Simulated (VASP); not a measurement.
# CuNiAu (P3m1) in VASP: a series of runs, part 2 of 3

VASP 6.6.1.

## (4) Single point, PBE

Contents of INCAR:

```
ALGO     = Normal         # electronic algorithm
EDIFF    = 1E-6           # SCF threshold, eV
ENCUT    = 600            # plane-wave cutoff, eV
GGA      = PE             # functional
GGA_COMPAT= False        
ISIF     = 2              # what is computed and relaxed
ISMEAR   = 0              # smearing method
ISYM     = 0            
LASPH    = True           # aspherical terms in the spheres
LCHARG   = True           # write CHGCAR
LELF     = True           # ELF
LREAL    = False          # projectors in reciprocal space
LVHAR    = True         
LWAVE    = False          # write WAVECAR
NBANDS   = 23             # bands
NELM     = 120            # most SCF steps
PREC     = Accurate       # precision mode
SIGMA    = 0.1            # smearing width, eV
```

Contents of KPOINTS:

```
k-points
0
Gamma
  1 6 3
```

Contents of POSCAR:

```
CuNiAu
1.0
    2.7458229106      0.0000000000      0.0000000000
   -1.3729114553      2.3779523948      0.0000000000
    0.0000000000      0.0000000000      6.3409791168
Cu Ni Au
1 1 1
Direct
    0.0000000000      0.0000000000      0.3509230000
    0.6666666667      0.3333333333      0.6512210000
    0.3333333333      0.6666666667      0.9978560000
```

Potentials or basis: VASP PAW PBE potentials, release 64 (Cu, Ni, Au).

Started as:

```
> cat potpaw_PBE.64/Cu/POTCAR potpaw_PBE.64/Ni/POTCAR potpaw_PBE.64/Au/POTCAR > POTCAR
> mpirun -np 1 vasp_std > vasp.out
```

OUTCAR:

```text
EDIFF = 1E-6
   ENCUT = 600
   GGA = PE
   ISIF = 2
   ISMEAR = 0
   ISYM = 0
   LASPH = True
   LREAL = False
   NELM = 120
   PREC = Accurate

 ion  position               nearest neighbor table
   1  0.000  0.000  0.351-   2 2.48   2 2.48   2 2.48   3 2.74   3 2.74   3 2.74
   2  0.667  0.333  0.651-   1 2.48   1 2.48   1 2.48   3 2.71   3 2.71   3 2.71
   3  0.333  0.667  0.998-   2 2.71   2 2.71   2 2.71   1 2.74   1 2.74   1 2.74

IMPORTANT INFORMATION: All symmetrisations will be switched off!
NOSYMM: (Re-)initialisation of all symmetry stuff for point group C_1.

----------------------------------------------------------------------------------------

                                     Primitive cell

  volume of cell :      41.4030

  direct lattice vectors                    reciprocal lattice vectors
     2.745822911  0.000000000  0.000000000     0.364189546  0.210264933  0.000000000
    -1.372911455  2.377952395  0.000000000     0.000000000  0.420529865  0.000000000
     0.000000000  0.000000000  6.340979117     0.000000000  0.000000000  0.157704352

  length of vectors
     2.745822911  2.745822911  6.340979117     0.420529865  0.420529865  0.157704352

  position of ions in fractional coordinates (direct lattice)
     0.000000000  0.000000000  0.350923000
     0.666666667  0.333333333  0.651221000
     0.333333333  0.666666667  0.997856000

  ion indices of the primitive-cell ions
   primitive index   ion index
                 1           1
                 2           2
                 3           3

----------------------------------------------------------------------------------------

 KPOINTS: k-points

Automatic generation of k-mesh.
 Grid dimensions read from file:
 generate k-points for:    1    6    3

 Generating k-lattice:

  Cartesian coordinates                     Fractional coordinates (reciprocal lattice)
     0.364189546  0.210264933  0.000000000     1.000000000  0.000000000  0.000000000
     0.000000000  0.070088311  0.000000000     0.000000000  0.166666667  0.000000000
     0.000000000  0.000000000  0.052568117     0.000000000  0.000000000  0.333333333

  Length of vectors
     0.420529865  0.070088311  0.052568117

  Shift w.r.t. Gamma in fractional coordinates (k-lattice)
     0.000000000  0.000000000  0.000000000

 -----------------------------------------------------------------------------
|                                                                             |
|           W    W    AA    RRRRR   N    N  II  N    N   GGGG   !!!           |
|           W    W   A  A   R    R  NN   N  II  NN   N  G    G  !!!           |
|           W    W  A    A  R    R  N N  N  II  N N  N  G       !!!           |
|           W WW W  AAAAAA  RRRRR   N  N N  II  N  N N  G  GGG   !            |
|           WW  WW  A    A  R   R   N   NN  II  N   NN  G    G                |
|           W    W  A    A  R    R  N    N  II  N    N   GGGG   !!!           |
|                                                                             |
|     Your reciprocal lattice and k-lattice belong to different lattice       |
|     classes:                                                                |
|                                                                             |
|        The reciprocal lattice is hexagonal,                                 |
|        whereas your k-lattice is simple orthorhombic.                       |
|                                                                             |
|     Results are often still useful ...                                      |
|                                                                             |
 -----------------------------------------------------------------------------

 WARNING: IBZKPT: internal override: KBLOWUP is changed to .FALSE.
      ... skipping the blow-up phase ...

 Subroutine IBZKPT returns following result:
 ===========================================

 Found     10 irreducible k-points:

 Following reciprocal coordinates:
            Coordinates               Weight
  0.000000  0.000000  0.000000      1.000000
  0.000000  0.166667  0.000000      2.000000
  0.000000  0.333333  0.000000      2.000000
  0.000000  0.500000  0.000000      1.000000
  0.000000  0.000000  0.333333      2.000000
  0.000000  0.166667  0.333333      2.000000
  0.000000  0.333333  0.333333      2.000000
  0.000000  0.500000  0.333333      2.000000
  0.000000 -0.333333  0.333333      2.000000
  0.000000 -0.166667  0.333333      2.000000
   k-points           NKPTS =     10   k-points in BZ     NKDIM =     10   number of bands    NBANDS=     23
   number of dos      NEDOS =    301   number of ions     NIONS =      3
   total plane-waves  NPLWV =  31104
   dimension x,y,z NGX =    24 NGY =   24 NGZ =   54
   dimension x,y,z NGXF=    48 NGYF=   48 NGZF=  108
   ions per type =               1   1   1
   NGX,Y,Z   is equivalent  to a cutoff of  14.53, 14.53, 14.16 a.u.
   NGXF,Y,Z  is equivalent  to a cutoff of  29.06, 29.06, 28.32 a.u.
 SYSTEM =  unknown system
   PREC   = accura    normal or accurate (medium, high low for compatibility)
   ISTART =      0    job   : 0-new  1-cont  2-samecut
   ICHARG =      2    charge: 1-file 2-atom 10-const
   ISPIN  =      1    spin polarized calculation?
   LNONCOLLINEAR =      F non collinear calculations
   LSORBIT =      F    spin-orbit coupling
   LASPH  =      T    aspherical Exc in radial PAW
   ENCUT  =  600.0 eV  44.10 Ry    6.64 a.u.   5.48  5.48 12.66*2*pi/ulx,y,z
   NELM   =    120;   NELMIN=  2; NELMDL= -5     # of ELM steps
   EDIFF  = 0.1E-05   stopping-criterion for ELM
   LREAL  =      F    real-space projection
   EDIFFG = 0.1E-04   stopping-criterion for IOM
   NSW    =      0    number of steps for IOM
   IBRION =     -1    ionic relax: 0-MD 1-quasi-New 2-CG
   NFREE  =      0    steps in history (QN), initial steepest desc. (CG)
   ISIF   =      2    stress and relaxation
   ISYM   =      0    0-nonsym 1-usesym 2-fastsym
   POTIM  = 0.5000    time-step for ionic-motion
   TEBEG  =    0.0;   TEEND  =   0.0 temperature during run
   PSTRESS=    0.0 pullay stress
   NELECT =      32.0000    total number of electrons
   NUPDOWN=      -1.0000    fix difference up-down
   EMIN   =  10.00;   EMAX   =-10.00  energy-range for DOS
   EFERMI =   0.00;   METHOD = LEGACY
   ISMEAR =     0;   SIGMA  =   0.10  broadening in eV -4-tet -1-fermi 0-gaus
   EFERMI_NEDOS =   21; number of points for ismear=-14 and -15
   IALGO  =     38    algorithm
   IMIX   =      4    mixing-type and parameters
     AMIX     =   0.40;   BMIX     =  1.00
     AMIX_MAG =   1.60;   BMIX_MAG =  1.00
  volume/ion in A,a.u.               =      13.80        93.13
  Fermi-wavevector in a.u.,A,eV,Ry     =   1.502384  2.839093 30.710477  2.257156
  Thomas-Fermi vector in A             =   2.613631
   LORBIT       =      0    0 simple, 1 ext, 2 COOP (PROOUT), +10 PAW based schemes
   GGA     = PE    functional components
   LHFCALC =     F    Hartree Fock is set to
   AEXX    =    0.0000 exact exchange contribution
   IVDW    =     0    specifies the selected vdW correction
   LEPSILON=     F    determine dielectric tensor
   LRPA    =     F    only Hartree local field effects (RPA)
 non-spin polarized calculation
 Gauss-broadening in eV      SIGMA  =   0.10
  energy-cutoff  :      600.00
  volume of cell :       41.40
 maximum number of plane-waves:      1417
 NGX is ok and might be reduce to    24
   NGX = 11   NGY = 11   NGZ = 25

 number of electron      32.0000001 magnetization

 Free energy of the ion-electron system (eV)
  ---------------------------------------------------
  ext. energy  EPLUGINS =         0.00000000
  ---------------------------------------------------
  free energy    TOTEN  =       -16.75638027 eV

  energy without entropy =      -16.71016004  energy(sigma->0) =      -16.73327016

 E-fermi :   7.4241     XC(G=0): -12.6095

 val. band max:        7.3773838689   @ k =   0.0000   0.0000   0.3333
 cond. band min:       7.4273831543   @ k =   0.0000   0.3333   0.3333
 fundamental gap:      0.0499992854
 Fermi energy:         7.4241374490

 k-point     1 :       0.0000    0.0000    0.0000
  band No.  band energies     occupation
      1      -1.0225      2.00000
      2       1.2944      2.00000
      3       3.3910      2.00000
      4       4.0119      2.00000
      5       4.0394      2.00000
      6       4.6490      2.00000
[... 249 lines left out ...]
     22      23.8298      0.00000
     23      24.4081      0.00000

------------------------ aborting loop because EDIFF is reached ----------------------------------------

  FORCE on cell =-STRESS in cart. coord.  units (eV):
  Direction    XX          YY          ZZ          XY          YZ          ZX
  --------------------------------------------------------------------------------------
  -------------------------------------------------------------------------------------
  Total       -8.8653923      1.3131923      0.5338933     -0.0000179      1.9301662      0.0000062
  in kB     -343.0650970     50.8167508     20.6601310     -0.0006936     74.6918629      0.0002403
  external PRESSURE =     -90.5294051 kB  Pullay stress =       0.0000000 kB

 VOLUME and BASIS-vectors are now :
 -----------------------------------------------------------------------------
  energy-cutoff  :      600.00
  volume of cell :       41.40
      direct lattice vectors                 reciprocal lattice vectors
     2.745822911  0.000000000  0.000000000     0.364189546  0.210264933  0.000000000
    -1.372911455  2.377952395  0.000000000     0.000000000  0.420529865  0.000000000
     0.000000000  0.000000000  6.340979117     0.000000000  0.000000000  0.157704352

 POSITION                                       TOTAL-FORCE (eV/Angst)
 -----------------------------------------------------------------------------------
      0.00000      0.00000      2.22520         0.000001      0.042722     -0.320778
      1.37291      0.79265      4.12938        -0.000001     -0.161374      0.414495
     -0.00000      1.58530      6.32738        -0.000000      0.118652     -0.093717
 -----------------------------------------------------------------------------------
    total drift:                                0.000004     -0.000045     -0.000009

  FREE ENERGIE OF THE ION-ELECTRON SYSTEM (eV)
  ---------------------------------------------------
  free  energy   TOTEN  =       -16.7563802732 eV

  energy  without entropy=      -16.7101600395  energy(sigma->0) =      -16.73327016
```

Wall time 48 s (1 thread of Intel Xeon 8259CL, shared host); peak memory 0.18 GiB.

What came out:

* Free energy: -16.7564 eV
* Pressure: -9.1 GPa
* Largest force: 0.445 eV/Å
* Band gap on the k mesh: zero (band 16 reaches 8.83 eV, above the bottom of band 17 at 7.08 eV)

Forces in eV/Å, atoms in the order of the input:
```
Cu   0.000  0.043 -0.321
Ni   0.000 -0.161  0.414
Au   0.000  0.119 -0.094
```

Caveat: the k points lie up to 2.64 Å⁻¹ apart; spin-orbit coupling is left out, which moves the levels of the heavy elements.

(Part 2 of 3 ends here.)
